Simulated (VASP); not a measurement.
# Bi4BN3 (Cmmm) in VASP: single point with PBE

Aim: the single point of Bi4BN3 with PBE.

Program: VASP 6.6.1. These are calculated values, not measurements. Logs are shortened: lines on timing, memory, paths and dates and some standing lists are left out, and cuts for length are marked.

## Step 1: The cell of the first run

The structure is orthorhombic, space group Cmmm (No. 65). The conventional cell has a = 7.242 Å, b = 10.180 Å, c = 3.698 Å, α = 90.00°, β = 90.00°, γ = 90.00°. B (site symmetry mmm) has 6 Bi at 2.55 to 2.56 Å within 3.4 Å. Within 3.4 Å of Bi (site symmetry m2m) lie 5 N at 2.54 to 2.59 Å and 1 B at 2.55 Å. Within 3.4 Å of Bi (site symmetry 2mm) lie 4 N at 2.55 to 2.62 Å and 2 B at 2.56 Å. Within 3.4 Å of N (site symmetry mmm) lie 6 Bi at 2.54 to 2.62 Å. N (site symmetry 2/m) has 6 Bi at 2.55 to 2.59 Å within 3.4 Å.

The cell was generated, and may not be a known phase.

## Step 2: Single point, PBE

The input, INCAR:

```
SYSTEM = Bi4BN3
PREC = Accurate
ENCUT = 600
EDIFF = 1E-6
ISMEAR = 0
SIGMA = 0.15
LREAL = .False.
LASPH = .True.
NELM = 120
ALGO = Normal
ISIF = 2
LWAVE = .False.
LCHARG = .False.
GGA = PE
NBANDS = 49
GGA_COMPAT = .False.
```

The input, KPOINTS:

```
regular mesh
0
Gamma
  2 2 3
  0 0 0
```

The input, POSCAR:

```
Bi4BN3
1.0
    3.6211769657     -5.0897962622      0.0000000000
    3.6211769657      5.0897962622      0.0000000000
    0.0000000000      0.0000000000      3.6984350343
B Bi N
1 4 3
Direct
    0.0000000000      0.0000000000      0.0000000000
    0.2502223538      0.7497776462      0.0000000000
    0.2443256054      0.2443256054      0.5000000000
    0.7556743946      0.7556743946      0.5000000000
    0.7497776462      0.2502223538      0.0000000000
    0.5000000000      0.5000000000      0.0000000000
    0.5000000000      0.0000000000      0.5000000000
    0.0000000000      0.5000000000      0.5000000000
```

Potentials or basis: VASP PAW PBE potentials, release 64 (B, Bi_d, N).

Launch:

```
$ cat potpaw_PBE.64/B/POTCAR potpaw_PBE.64/Bi_d/POTCAR potpaw_PBE.64/N/POTCAR > POTCAR
$ mpirun -np 1 vasp_std > vasp.out
```

OUTCAR:

```text
SYSTEM = Bi4BN3
   PREC = Accurate
   ENCUT = 600
   EDIFF = 1E-6
   ISMEAR = 0
   LREAL = .False.
   LASPH = .True.
   NELM = 120
   ISIF = 2
   GGA = PE

 ion  position               nearest neighbor table
   1  0.000  0.000  0.000-   2 2.55   5 2.55   4 2.56   3 2.56   3 2.56   4 2.56
   2  0.250  0.750  0.000-   6 2.54   1 2.55   7 2.59   8 2.59   7 2.59   8 2.59   3 3.61   4 3.61
                             4 3.61   3 3.61   5 3.62   5 3.62   4 3.65   3 3.65   3 3.65   4 3.65
   3  0.244  0.244  0.500-   7 2.55   8 2.55   1 2.56   1 2.56   6 2.62   6 2.62   4 3.54   5 3.61
                             2 3.61   5 3.61   2 3.61   2 3.65   5 3.65   5 3.65   2 3.65   4 3.70
   4  0.756  0.756  0.500-   7 2.55   8 2.55   1 2.56   1 2.56   6 2.62   6 2.62   3 3.54   5 3.61
                             2 3.61   5 3.61   2 3.61   5 3.65   5 3.65   2 3.65   2 3.65   3 3.70
   5  0.750  0.250  0.000-   6 2.54   1 2.55   7 2.59   8 2.59   7 2.59   8 2.59   3 3.61   4 3.61
                             4 3.61   3 3.61   2 3.62   2 3.62   4 3.65   4 3.65   3 3.65   3 3.65
   6  0.500  0.500  0.000-   2 2.54   5 2.54   4 2.62   3 2.62   3 2.62   4 2.62
   7  0.500  0.000  0.500-   3 2.55   4 2.55   2 2.59   5 2.59   2 2.59   5 2.59
   8  0.000  0.500  0.500-   3 2.55   4 2.55   2 2.59   5 2.59   2 2.59   5 2.59

  LATTYP: Found a base centered orthorhombic cell.
 ALAT       =     7.2423539314
 B/A-ratio  =     1.4055640778
 C/A-ratio  =     0.5106675356

  Lattice vectors:

 A1 = (   3.6211769657,  -5.0897962622,   0.0000000000)
 A2 = (   3.6211769657,   5.0897962622,   0.0000000000)
 A3 = (   0.0000000000,   0.0000000000,   3.6984350343)

Analysis of symmetry for initial positions (statically):
=====================================================================
 Subroutine PRICEL returns:
 Original cell was already a primitive cell.

 Routine SETGRP: Setting up the symmetry group for a
 base centered orthorhombic supercell.

 Subroutine GETGRP returns: Found  8 space group operations
 (whereof  8 operations were pure point group operations)
 out of a pool of  8 trial point group operations.

The static configuration has the point symmetry D_2h.

Analysis of symmetry for dynamics (positions and initial velocities):
=====================================================================
 Subroutine PRICEL returns:
 Original cell was already a primitive cell.

 Routine SETGRP: Setting up the symmetry group for a
 base centered orthorhombic supercell.

 Subroutine GETGRP returns: Found  8 space group operations
 (whereof  8 operations were pure point group operations)
 out of a pool of  8 trial point group operations.

The dynamic configuration has the point symmetry D_2h.

 Subroutine INISYM returns: Found  8 space group operations
 (whereof  8 operations are pure point group operations),
 and found     1 'primitive' translations

----------------------------------------------------------------------------------------

                                     Primitive cell

  volume of cell :     136.3321

  direct lattice vectors                    reciprocal lattice vectors
     3.621176966 -5.089796262  0.000000000     0.138076654 -0.098235759  0.000000000
     3.621176966  5.089796262  0.000000000     0.138076654  0.098235759  0.000000000
     0.000000000  0.000000000  3.698435034     0.000000000  0.000000000  0.270384633

  length of vectors
     6.246514917  6.246514917  3.698435034     0.169456268  0.169456268  0.270384633

  position of ions in fractional coordinates (direct lattice)
     0.000000000  0.000000000  0.000000000
     0.250222354  0.749777646  0.000000000
     0.244325605  0.244325605  0.500000000
     0.755674395  0.755674395  0.500000000
     0.749777646  0.250222354  0.000000000
     0.500000000  0.500000000  0.000000000
     0.500000000  0.000000000  0.500000000
     0.000000000  0.500000000  0.500000000

  ion indices of the primitive-cell ions
   primitive index   ion index
                 1           1
                 2           2
                 3           3
                 4           4
                 5           5
                 6           6
                 7           7
                 8           8

----------------------------------------------------------------------------------------

 KPOINTS: regular mesh

Automatic generation of k-mesh.
 Grid dimensions read from file:
 generate k-points for:    2    2    3

 Generating k-lattice:

  Cartesian coordinates                     Fractional coordinates (reciprocal lattice)
     0.069038327 -0.049117880  0.000000000     0.500000000  0.000000000  0.000000000
     0.069038327  0.049117880  0.000000000     0.000000000  0.500000000  0.000000000
     0.000000000  0.000000000  0.090128211     0.000000000  0.000000000  0.333333333

  Length of vectors
     0.084728134  0.084728134  0.090128211

  Shift w.r.t. Gamma in fractional coordinates (k-lattice)
     0.000000000  0.000000000  0.000000000

 Subroutine IBZKPT returns following result:
 ===========================================

 Found      6 irreducible k-points:

 Following reciprocal coordinates:
            Coordinates               Weight
  0.000000  0.000000  0.000000      1.000000
  0.500000  0.000000  0.000000      2.000000
  0.500000  0.500000  0.000000      1.000000
  0.000000  0.000000  0.333333      2.000000
  0.500000  0.000000  0.333333      4.000000
  0.500000  0.500000  0.333333      2.000000
   k-points           NKPTS =      6   k-points in BZ     NKDIM =      6   number of bands    NBANDS=     49
   number of dos      NEDOS =    301   number of ions     NIONS =      8
   total plane-waves  NPLWV =  75000
   dimension x,y,z NGX =    50 NGY =   50 NGZ =   30
   dimension x,y,z NGXF=   100 NGYF=  100 NGZF=   60
   ions per type =               1   4   3
   NGX,Y,Z   is equivalent  to a cutoff of  13.31, 13.31, 13.49 a.u.
   NGXF,Y,Z  is equivalent  to a cutoff of  26.61, 26.61, 26.97 a.u.
 SYSTEM =  Bi4BN3
   PREC   = accura    normal or accurate (medium, high low for compatibility)
   ISTART =      0    job   : 0-new  1-cont  2-samecut
   ICHARG =      2    charge: 1-file 2-atom 10-const
   ISPIN  =      1    spin polarized calculation?
   LNONCOLLINEAR =      F non collinear calculations
   LSORBIT =      F    spin-orbit coupling
   LASPH  =      T    aspherical Exc in radial PAW
   ENCUT  =  600.0 eV  44.10 Ry    6.64 a.u.  12.48 12.48  7.39*2*pi/ulx,y,z
   NELM   =    120;   NELMIN=  2; NELMDL= -5     # of ELM steps
   EDIFF  = 0.1E-05   stopping-criterion for ELM
   LREAL  =      F    real-space projection
   EDIFFG = 0.1E-04   stopping-criterion for IOM
   NSW    =      0    number of steps for IOM
   IBRION =     -1    ionic relax: 0-MD 1-quasi-New 2-CG
   NFREE  =      0    steps in history (QN), initial steepest desc. (CG)
   ISIF   =      2    stress and relaxation
   ISYM   =      2    0-nonsym 1-usesym 2-fastsym
   POTIM  = 0.5000    time-step for ionic-motion
   TEBEG  =    0.0;   TEEND  =   0.0 temperature during run
   PSTRESS=    0.0 pullay stress
   NELECT =      78.0000    total number of electrons
   NUPDOWN=      -1.0000    fix difference up-down
   EMIN   =  10.00;   EMAX   =-10.00  energy-range for DOS
   EFERMI =   0.00;   METHOD = LEGACY
   ISMEAR =     0;   SIGMA  =   0.15  broadening in eV -4-tet -1-fermi 0-gaus
   EFERMI_NEDOS =   21; number of points for ismear=-14 and -15
   IALGO  =     38    algorithm
   IMIX   =      4    mixing-type and parameters
     AMIX     =   0.40;   BMIX     =  1.00
     AMIX_MAG =   1.60;   BMIX_MAG =  1.00
  volume/ion in A,a.u.               =      17.04       115.00
  Fermi-wavevector in a.u.,A,eV,Ry     =   1.359065  2.568261 25.130756  1.847058
  Thomas-Fermi vector in A             =   2.485845
   LORBIT       =      0    0 simple, 1 ext, 2 COOP (PROOUT), +10 PAW based schemes
   GGA     = PE    functional components
   LHFCALC =     F    Hartree Fock is set to
   AEXX    =    0.0000 exact exchange contribution
   IVDW    =     0    specifies the selected vdW correction
   LEPSILON=     F    determine dielectric tensor
   LRPA    =     F    only Hartree local field effects (RPA)
 non-spin polarized calculation
 Gauss-broadening in eV      SIGMA  =   0.15
  energy-cutoff  :      600.00
  volume of cell :      136.33
 maximum number of plane-waves:      4573
 NGX is ok and might be reduce to    50

 number of electron      77.9999994 magnetization

 Free energy of the ion-electron system (eV)
  ---------------------------------------------------
  ext. energy  EPLUGINS =         0.00000000
  ---------------------------------------------------
  free energy    TOTEN  =       -40.03624745 eV

  energy without entropy =      -40.00941611  energy(sigma->0) =      -40.02283178

 E-fermi :   8.4535     XC(G=0): -11.2406

 val. band max:        8.3397640545   @ k =   0.5000   0.5000   0.0000
 cond. band min:       8.5393353141   @ k =   0.5000   0.0000   0.0000
 fundamental gap:      0.1995712596
 Fermi energy:         8.4535147917

 k-point     1 :       0.0000    0.0000    0.0000
  band No.  band energies     occupation
      1     -14.4256      2.00000
      2     -14.3937      2.00000
      3     -14.3870      2.00000
      4     -14.3510      2.00000
      5     -14.3486      2.00000
      6     -14.3414      2.00000
[... 41 lines left out ...]
     48      14.6820      0.00000
     49      14.7133      0.00000

 k-point     2 :       0.5000    0.0000    0.0000
  band No.  band energies     occupation
      1     -14.4034      2.00000
      2     -14.4019      2.00000
      3     -14.3376      2.00000
      4     -14.3370      2.00000
      5     -14.3330      2.00000
      6     -14.3261      2.00000
[... 200 lines left out ...]
 k-point     6 :       0.5000    0.5000    0.3333
  band No.  band energies     occupation
      1     -14.4134      2.00000
      2     -14.3776      2.00000
      3     -14.3746      2.00000
      4     -14.3557      2.00000
      5     -14.3549      2.00000
      6     -14.3485      2.00000
[... 41 lines left out ...]
     48      13.2221      0.00000
     49      13.8465      0.00000

------------------------ aborting loop because EDIFF is reached ----------------------------------------

  FORCE on cell =-STRESS in cart. coord.  units (eV):
  Direction    XX          YY          ZZ          XY          YZ          ZX
  --------------------------------------------------------------------------------------
  -------------------------------------------------------------------------------------
  Total       -0.1624629     -0.0972556     -0.1938043      0.0000000      0.0000000      0.0000000
  in kB       -1.9092667     -1.1429501     -2.2775918      0.0000000      0.0000000      0.0000000
  external PRESSURE =      -1.7766028 kB  Pullay stress =       0.0000000 kB

 VOLUME and BASIS-vectors are now :
 -----------------------------------------------------------------------------
  energy-cutoff  :      600.00
  volume of cell :      136.33
      direct lattice vectors                 reciprocal lattice vectors
     3.621176966 -5.089796262  0.000000000     0.138076654 -0.098235759  0.000000000
     3.621176966  5.089796262  0.000000000     0.138076654  0.098235759  0.000000000
     0.000000000  0.000000000  3.698435034     0.000000000  0.000000000  0.270384633

 POSITION                                       TOTAL-FORCE (eV/Angst)
 -----------------------------------------------------------------------------------
      0.00000      0.00000      0.00000        -0.000000      0.000000     -0.000000
      3.62118      2.54263      0.00000        -0.000000     -0.044489      0.000000
      1.76949      0.00000      1.84922         0.071932      0.000000     -0.000000
      5.47286      0.00000      1.84922        -0.071932      0.000000     -0.000000
      3.62118     -2.54263      0.00000        -0.000000      0.044489     -0.000000
      3.62118      0.00000      0.00000        -0.000000      0.000000     -0.000000
      1.81059     -2.54490      1.84922        -0.000000      0.000000     -0.000000
      1.81059      2.54490      1.84922        -0.000000      0.000000     -0.000000
 -----------------------------------------------------------------------------------
    total drift:                               -0.000000     -0.000000     -0.000000

  FREE ENERGIE OF THE ION-ELECTRON SYSTEM (eV)
  ---------------------------------------------------
  free  energy   TOTEN  =       -40.0362474516 eV

  energy  without entropy=      -40.0094161144  energy(sigma->0) =      -40.02283178
```

Run time: 65 s. Hardware: 1 thread of Intel Xeon 8481C, shared host; peak memory 0.27 GiB.

Results:

```yaml
Free_energy: -40.0362 eV
Pressure: -0.2 GPa
Largest_force: 0.072 eV/Å
Band_gap_on_the_k_mesh: zero (bands 39 and 40 overlap by 0.72 eV)
```

Forces on the atoms (eV/Å):
```
B    0.000  0.000  0.000
Bi   0.000 -0.044  0.000
Bi   0.072  0.000  0.000
Bi  -0.072  0.000  0.000
Bi   0.000  0.044  0.000
N    0.000  0.000  0.000
N    0.000  0.000  0.000
N    0.000  0.000  0.000
```

Caveat: the k points lie up to 0.57 Å⁻¹ apart, too coarse for converged energies and pressures of a metal; spin-orbit coupling is left out, which moves the levels of the heavy elements.

The gap in the log of VASP goes by the Fermi energy; the results here count the filled bands.